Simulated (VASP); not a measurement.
# Li2PdC2 (P-3m1) in VASP: a series of runs

Li2PdC2 is run at these levels: PBE; tasks: single point, relaxation of cell and atoms.

Everything below comes from runs of VASP 6.6.1. Logs are shortened: lines on timing, memory, paths and dates and some standing lists are left out, and cuts for length are marked.

### 1 The cell of the first run

It takes space group P-3m1 (No. 164, trigonal). Conventional cell: a = 3.826 Å, b = 3.826 Å, c = 5.265 Å, α = 90.00°, β = 90.00°, γ = 120.00°. Within 3.0 Å of Li (site symmetry 3m) lie 6 C at 2.25 to 2.79 Å and 3 Pd at 2.70 Å. Pd (site symmetry -3m) has 2 C at 2.00 Å within 2.6 Å. C (site symmetry 3m) has 1 C at 1.27 Å within 1.7 Å.

### 2 Single point, PBE

File INCAR:

```
ALGO = Normal ; EDIFF = 1E-6
ENCUT = 520 ; GGA = PE
ISIF = 2 ; ISMEAR = -1
LASPH = True ; LCHARG = False
LREAL = False ; LWAVE = False
NBANDS = 20 ; NELM = 60
PREC = Accurate ; SIGMA = 0.15
```

File KPOINTS:

```
k-points
0
Gamma
  12 12 8
```

File POSCAR:

```
Li2PdC2
1.0
    3.8255568206      0.0000000000      0.0000000000
   -1.9127784103      3.3130293902      0.0000000000
    0.0000000000      0.0000000000      5.2647595334
Li Pd C
2 1 2
Direct
    0.6666666667      0.3333333333      0.7042364245
    0.3333333333      0.6666666667      0.2957635755
    0.0000000000      0.0000000000      0.0000000000
    0.0000000000      0.0000000000      0.6201413926
    0.0000000000      0.0000000000      0.3798586074
```

Potentials or basis: VASP PAW PBE potentials, release 64 (Li_sv, Pd, C).

Command:

```
> cat potpaw_PBE.64/Li_sv/POTCAR potpaw_PBE.64/Pd/POTCAR potpaw_PBE.64/C/POTCAR > POTCAR
> mpirun -np 1 vasp_std > vasp.out
```

OUTCAR:

```text
EDIFF = 1E-6
   ENCUT = 520
   GGA = PE
   ISIF = 2
   ISMEAR = -1
   LASPH = True
   LREAL = False
   NELM = 60
   PREC = Accurate

 ion  position               nearest neighbor table
   1  0.667  0.333  0.704-   4 2.25   4 2.25   4 2.25   3 2.70   3 2.70   3 2.70
   2  0.333  0.667  0.296-   5 2.25   5 2.25   5 2.25   3 2.70   3 2.70   3 2.70
   3  0.000  0.000  0.000-   4 2.00   5 2.00   1 2.70   2 2.70   2 2.70   1 2.70   1 2.70   2 2.70

   4  0.000  0.000  0.620-   5 1.27   3 2.00   1 2.25   1 2.25   1 2.25
   5  0.000  0.000  0.380-   4 1.27   3 2.00   2 2.25   2 2.25   2 2.25

  LATTYP: Found a hexagonal cell.
 ALAT       =     3.8255568206
 C/A-ratio  =     1.3762073811

  Lattice vectors:

 A1 = (   3.8255568206,   0.0000000000,   0.0000000000)
 A2 = (  -1.9127784103,   3.3130293902,   0.0000000000)
 A3 = (   0.0000000000,   0.0000000000,   5.2647595334)

Analysis of symmetry for initial positions (statically):
=====================================================================
 Subroutine PRICEL returns:
 Original cell was already a primitive cell.

 Routine SETGRP: Setting up the symmetry group for a
 hexagonal supercell.

 Subroutine GETGRP returns: Found 12 space group operations
 (whereof 12 operations were pure point group operations)
 out of a pool of 24 trial point group operations.

The static configuration has the point symmetry D_3d.

Analysis of symmetry for dynamics (positions and initial velocities):
=====================================================================
 Subroutine PRICEL returns:
 Original cell was already a primitive cell.

 Routine SETGRP: Setting up the symmetry group for a
 hexagonal supercell.

 Subroutine GETGRP returns: Found 12 space group operations
 (whereof 12 operations were pure point group operations)
 out of a pool of 24 trial point group operations.

The dynamic configuration has the point symmetry D_3d.

 Subroutine INISYM returns: Found 12 space group operations
 (whereof 12 operations are pure point group operations),
 and found     1 'primitive' translations

----------------------------------------------------------------------------------------

                                     Primitive cell

  volume of cell :      66.7265

  direct lattice vectors                    reciprocal lattice vectors
     3.825556821  0.000000000  0.000000000     0.261399855  0.150919277  0.000000000
    -1.912778410  3.313029390  0.000000000     0.000000000  0.301838554  0.000000000
     0.000000000  0.000000000  5.264759533     0.000000000  0.000000000  0.189942198

  length of vectors
     3.825556821  3.825556821  5.264759533     0.301838554  0.301838554  0.189942198

  position of ions in fractional coordinates (direct lattice)
     0.666666667  0.333333333  0.704236425
     0.333333333  0.666666667  0.295763575
     0.000000000  0.000000000  0.000000000
     0.000000000  0.000000000  0.620141393
     0.000000000  0.000000000  0.379858607

  ion indices of the primitive-cell ions
   primitive index   ion index
                 1           1
                 2           2
                 3           3
                 4           4
                 5           5

----------------------------------------------------------------------------------------

 KPOINTS: k-points

Automatic generation of k-mesh.
 Grid dimensions read from file:
 generate k-points for:   12   12    8

 Generating k-lattice:

  Cartesian coordinates                     Fractional coordinates (reciprocal lattice)
     0.021783321  0.012576606  0.000000000     0.083333333 -0.000000000  0.000000000
     0.000000000  0.025153213  0.000000000     0.000000000  0.083333333  0.000000000
     0.000000000  0.000000000  0.023742775     0.000000000  0.000000000  0.125000000

  Length of vectors
     0.025153213  0.025153213  0.023742775

  Shift w.r.t. Gamma in fractional coordinates (k-lattice)
     0.000000000  0.000000000  0.000000000

 Subroutine IBZKPT returns following result:
 ===========================================

 Found    131 irreducible k-points:

 Following reciprocal coordinates:
            Coordinates               Weight
  0.000000  0.000000  0.000000      1.000000
  0.083333  0.000000  0.000000      6.000000
  0.166667  0.000000  0.000000      6.000000
  0.250000  0.000000  0.000000      6.000000
  0.333333  0.000000  0.000000      6.000000
  0.416667  0.000000  0.000000      6.000000
[... 16 lines left out ...]
  0.166667  0.000000  0.125000      6.000000
  0.000000  0.166667  0.125000      6.000000
 [... further k-points ...]
   k-points           NKPTS =    131   k-points in BZ     NKDIM =    131   number of bands    NBANDS=     20
   number of dos      NEDOS =    301   number of ions     NIONS =      5
   total plane-waves  NPLWV =  31360
   dimension x,y,z NGX =    28 NGY =   28 NGZ =   40
   dimension x,y,z NGXF=    56 NGYF=   56 NGZF=   80
   ions per type =               2   1   2
   NGX,Y,Z   is equivalent  to a cutoff of  12.17, 12.17, 12.63 a.u.
   NGXF,Y,Z  is equivalent  to a cutoff of  24.34, 24.34, 25.26 a.u.
 SYSTEM =  unknown system
   PREC   = accura    normal or accurate (medium, high low for compatibility)
   ISTART =      0    job   : 0-new  1-cont  2-samecut
   ICHARG =      2    charge: 1-file 2-atom 10-const
   ISPIN  =      1    spin polarized calculation?
   LNONCOLLINEAR =      F non collinear calculations
   LSORBIT =      F    spin-orbit coupling
   LASPH  =      T    aspherical Exc in radial PAW
   ENCUT  =  520.0 eV  38.22 Ry    6.18 a.u.   7.11  7.11  9.79*2*pi/ulx,y,z
   NELM   =     60;   NELMIN=  2; NELMDL= -5     # of ELM steps
   EDIFF  = 0.1E-05   stopping-criterion for ELM
   LREAL  =      F    real-space projection
   EDIFFG = 0.1E-04   stopping-criterion for IOM
   NSW    =      0    number of steps for IOM
   IBRION =     -1    ionic relax: 0-MD 1-quasi-New 2-CG
   NFREE  =      0    steps in history (QN), initial steepest desc. (CG)
   ISIF   =      2    stress and relaxation
   ISYM   =      2    0-nonsym 1-usesym 2-fastsym
   POTIM  = 0.5000    time-step for ionic-motion
   TEBEG  =    0.0;   TEEND  =   0.0 temperature during run
   PSTRESS=    0.0 pullay stress
   NELECT =      24.0000    total number of electrons
   NUPDOWN=      -1.0000    fix difference up-down
   EMIN   =  10.00;   EMAX   =-10.00  energy-range for DOS
   EFERMI =   0.00;   METHOD = LEGACY
   ISMEAR =    -1;   SIGMA  =   0.15  broadening in eV -4-tet -1-fermi 0-gaus
   EFERMI_NEDOS =   21; number of points for ismear=-14 and -15
   IALGO  =     38    algorithm
   IMIX   =      4    mixing-type and parameters
     AMIX     =   0.40;   BMIX     =  1.00
     AMIX_MAG =   1.60;   BMIX_MAG =  1.00
  volume/ion in A,a.u.               =      13.35        90.06
  Fermi-wavevector in a.u.,A,eV,Ry     =   1.164249  2.200111 18.442356  1.355475
  Thomas-Fermi vector in A             =   2.300789
   LORBIT       =      0    0 simple, 1 ext, 2 COOP (PROOUT), +10 PAW based schemes
   GGA     = PE    functional components
   LHFCALC =     F    Hartree Fock is set to
   AEXX    =    0.0000 exact exchange contribution
   IVDW    =     0    specifies the selected vdW correction
   LEPSILON=     F    determine dielectric tensor
   LRPA    =     F    only Hartree local field effects (RPA)
 non-spin polarized calculation
  energy-cutoff  :      520.00
  volume of cell :       66.73
 maximum number of plane-waves:      1827
   NGX = 15   NGY = 15   NGZ = 19

 number of electron      24.0000007 magnetization

 Free energy of the ion-electron system (eV)
  ---------------------------------------------------
  ext. energy  EPLUGINS =         0.00000000
  ---------------------------------------------------
  free energy    TOTEN  =       -27.96219253 eV

  energy without entropy =      -27.93848151  energy(sigma->0) =      -27.95033702

 E-fermi :   3.3223     XC(G=0):  -9.4287

 val. band max:        3.0577369765   @ k =   0.5000   0.0000   0.5000
 cond. band min:       3.3691661446   @ k =   0.4167   0.0833   0.5000
 fundamental gap:      0.3114291681
 Fermi energy:         3.3222817745

 k-point     1 :       0.0000    0.0000    0.0000
  band No.  band energies     occupation
      1     -42.3430      2.00000
      2     -42.3335      2.00000
      3     -11.2249      2.00000
      4      -2.9583      2.00000
      5      -2.8775      2.00000
      6       0.1475      2.00000
[... 12 lines left out ...]
     19      11.2118      0.00000
     20      13.6057      0.00000

 k-point     2 :       0.0833    0.0000    0.0000
  band No.  band energies     occupation
      1     -42.3428      2.00000
      2     -42.3336      2.00000
      3     -11.2119      2.00000
      4      -2.9497      2.00000
      5      -2.8616      2.00000
      6      -0.0244      2.00000
[... 12 lines left out ...]
     19      11.5148      0.00000
     20      13.6488      0.00000

 k-point     3 :       0.1667    0.0000    0.0000
  band No.  band energies     occupation
      1     -42.3421      2.00000
      2     -42.3338      2.00000
      3     -11.1756      2.00000
      4      -2.9265      2.00000
      5      -2.8167      2.00000
      6      -0.3499      2.00000
[... 12 lines left out ...]
     19      11.7849      0.00000
     20      13.5344      0.00000

 k-point     4 :       0.2500    0.0000    0.0000
  band No.  band energies     occupation
      1     -42.3412      2.00000
      2     -42.3342      2.00000
      3     -11.1250      2.00000
      4      -2.8947      2.00000
      5      -2.7517      2.00000
      6      -0.7311      2.00000
[... 429 lines left out ...]
 k-point    23 :       0.1667    0.0000    0.1250
  band No.  band energies     occupation
      1     -42.3421      2.00000
      2     -42.3339      2.00000
      3     -11.1583      2.00000
      4      -3.7048      2.00000
      5      -1.9576      2.00000
      6      -0.5241      2.00000
[... 12 lines left out ...]
     19      11.6505      0.00000
     20      13.4236      0.00000

 k-point    24 :       0.0000    0.1667    0.1250
  band No.  band energies     occupation
      1     -42.3421      2.00000
      2     -42.3339      2.00000
      3     -11.1583      2.00000
      4      -3.7041      2.00000
      5      -1.9635      2.00000
      6      -0.4910      2.00000
[... 12 lines left out ...]
     19      11.9692      0.00000
     20      13.5970      0.00000

 [... further k-points ...]
[... 5 lines left out ...]
  --------------------------------------------------------------------------------------
  -------------------------------------------------------------------------------------
  Total       -0.0258961     -0.0258961      0.0193697      0.0000000     -0.0000000      0.0000000
  in kB       -0.6217939     -0.6217939      0.4650884      0.0000000     -0.0000000      0.0000000
  external PRESSURE =      -0.2594998 kB  Pullay stress =       0.0000000 kB

 VOLUME and BASIS-vectors are now :
 -----------------------------------------------------------------------------
  energy-cutoff  :      520.00
  volume of cell :       66.73
      direct lattice vectors                 reciprocal lattice vectors
     3.825556821  0.000000000  0.000000000     0.261399855  0.150919277  0.000000000
    -1.912778410  3.313029390  0.000000000     0.000000000  0.301838554  0.000000000
     0.000000000  0.000000000  5.264759533     0.000000000  0.000000000  0.189942198

 POSITION                                       TOTAL-FORCE (eV/Angst)
 -----------------------------------------------------------------------------------
      1.91278      1.10434      3.70764        -0.000000     -0.000000      0.003377
     -0.00000      2.20869      1.55712        -0.000000      0.000000     -0.003377
      0.00000      0.00000      0.00000         0.000000      0.000000      0.000000
      0.00000      0.00000      3.26490         0.000000      0.000000      0.106945
      0.00000      0.00000      1.99986         0.000000     -0.000000     -0.106945
 -----------------------------------------------------------------------------------
    total drift:                                0.000000      0.000000      0.000000

  FREE ENERGIE OF THE ION-ELECTRON SYSTEM (eV)
  ---------------------------------------------------
  free  energy   TOTEN  =       -27.9621925257 eV

  energy  without entropy=      -27.9384815146  energy(sigma->0) =      -27.95033702
```

Run time: 70 s. Hardware: 1 thread of Intel Xeon 6975P-C (Granite Rapids), shared host; peak memory 0.3 GiB.

Results:

* Free energy: -27.9622 eV
* Largest force: 0.107 eV/Å

Forces in eV/Å, atoms in the order of the input:
```
Li   0.000  0.000  0.003
Li   0.000  0.000 -0.003
Pd   0.000  0.000  0.000
C    0.000  0.000  0.107
C    0.000  0.000 -0.107
```

Caveat: the cutoff is under 1.25 times the usual one of these potentials, so pressure, stress and relaxed cells hold a basis-set (Pulay) error.

### 3 Relaxation of cell and atoms, PBE

This run uses another cell than the first one, of 13.38 Å³/atom, 1.002 times its volume.

File INCAR:

```
  ALGO = Normal
  EDIFF = 1E-6
  EDIFFG = -0.001
  ENCUT = 600
  GGA = PE
  IBRION = 2
  ISIF = 3
  ISMEAR = -1
  LASPH = T
  LCHARG = F
  LREAL = F
  LWAVE = F
  NELM = 80
  NSW = 80
  PREC = Accurate
  SIGMA = 0.15
```

KPOINTS is that of step 2.

File POSCAR:

```
Li2PdC2
1.0
    3.8302139234      0.0000000000      0.0000000000
   -1.9151069617      3.3170625596      0.0000000000
    0.0000000000      0.0000000000      5.2645438762
Li Pd C
2 1 2
Direct
    0.6666666667      0.3333333333      0.7053713920
    0.3333333333      0.6666666667      0.2946286080
    0.0000000000      0.0000000000      0.0000000000
    0.0000000000      0.0000000000      0.6200947250
    0.0000000000      0.0000000000      0.3799052750
```

Potentials or basis: VASP PAW PBE potentials, release 64 (Li_sv, Pd, C).

Command:

```
> cat potpaw_PBE.64/Li_sv/POTCAR potpaw_PBE.64/Pd/POTCAR potpaw_PBE.64/C/POTCAR > POTCAR
> mpirun -np 1 vasp_std > vasp.out
```

It took 17 min on 1 thread of Intel Xeon 6975P-C (Granite Rapids), shared host; peak memory 0.35 GiB.

It converged, with:

```yaml
Free_energy: -27.9641 eV
Relaxed_volume: 13.29 Å³/atom
Relaxed_cell: a = 3.818 Å, b = 3.818 Å, c = 5.262 Å, α = 90.00°, β = 90.00°, γ = 120.00°
Space_group_after_relaxing_to_0.05_Å: P-3m1 (No. 164)
Energy_gained_by_relaxing: 0.1 meV/atom
Ionic_steps: 53
Pressure_after_relaxing: 0.0 GPa
Band_gap_on_the_k_mesh: zero (filled and empty bands overlap)
```

Step by step:
```
step  energy change (eV)  largest force (eV/Å)  pressure (GPa)  volume (Å³)
   1              0.0000                0.1406           -0.16        66.89
   3             -0.0002                0.0139           -0.27        66.87
   5             -0.0003                0.0186           -0.02        66.68
   7             -0.0004                0.0814            0.08        66.54
   9             -0.0005                0.0406            0.03        66.48
  11             -0.0005                0.0108           -0.01        66.44
  13             -0.0005                0.0167            0.01        66.45
  15             -0.0005                0.0104           -0.01        66.46
  17             -0.0005                0.0102            0.01        66.47
  19             -0.0005                0.0097            0.02        66.47
  21             -0.0005                0.0102            0.00        66.49
  23             -0.0005                0.0323            0.00        66.51
  25             -0.0005                0.0141            0.01        66.50
  27             -0.0005                0.0149           -0.02        66.51
  29             -0.0005                0.0033           -0.06        66.53
  31             -0.0005                0.0035           -0.07        66.53
  33             -0.0005                0.0034           -0.06        66.52
  35             -0.0005                0.0031           -0.02        66.49
  37             -0.0005                0.0043            0.00        66.46
  39             -0.0005                0.0028           -0.02        66.48
  41             -0.0005                0.0103            0.00        66.46
  43             -0.0005                0.0125            0.02        66.45
  45             -0.0005                0.0123            0.02        66.46
  47             -0.0005                0.0102            0.03        66.45
  49             -0.0005                0.0056           -0.01        66.45
  51             -0.0005                0.0022           -0.02        66.44
  53             -0.0005                0.0009            0.00        66.44
```

Final structure:
```
CELL_PARAMETERS angstrom
3.81836 0.00000 0.00000
-1.90918 3.30679 0.00000
0.00000 0.00000 5.26181
ATOMIC_POSITIONS crystal
Li 0.66667 0.33333 0.70394
Li 0.33333 0.66667 0.29606
Pd 0.00000 0.00000 0.00000
C 0.00000 0.00000 0.62031
C 0.00000 0.00000 0.37969
```

Levels at points of the mesh, in eV from the Fermi level:
```csv
k point,band 9,band 10,band 11,band 12,band 13,band 14,band 15,band 16
"(0.00, 0.00, 0.00)",-2.69,-2.69,-2.00,-2.00,3.56,5.12,5.12,6.66
"(0.50, 0.00, 0.00)",-2.84,-2.51,-1.43,-0.32,1.96,3.80,4.65,6.01
"(0.00, 0.00, 0.50)",-2.00,-2.00,-0.79,-0.79,3.25,3.25,4.17,4.19
"(0.50, 0.00, 0.50)",-1.44,-1.43,-0.95,-0.68,-0.28,2.28,5.42,5.79
```

Caveat: the cutoff is under 1.25 times the usual one of these potentials, so pressure, stress and relaxed cells hold a basis-set (Pulay) error.
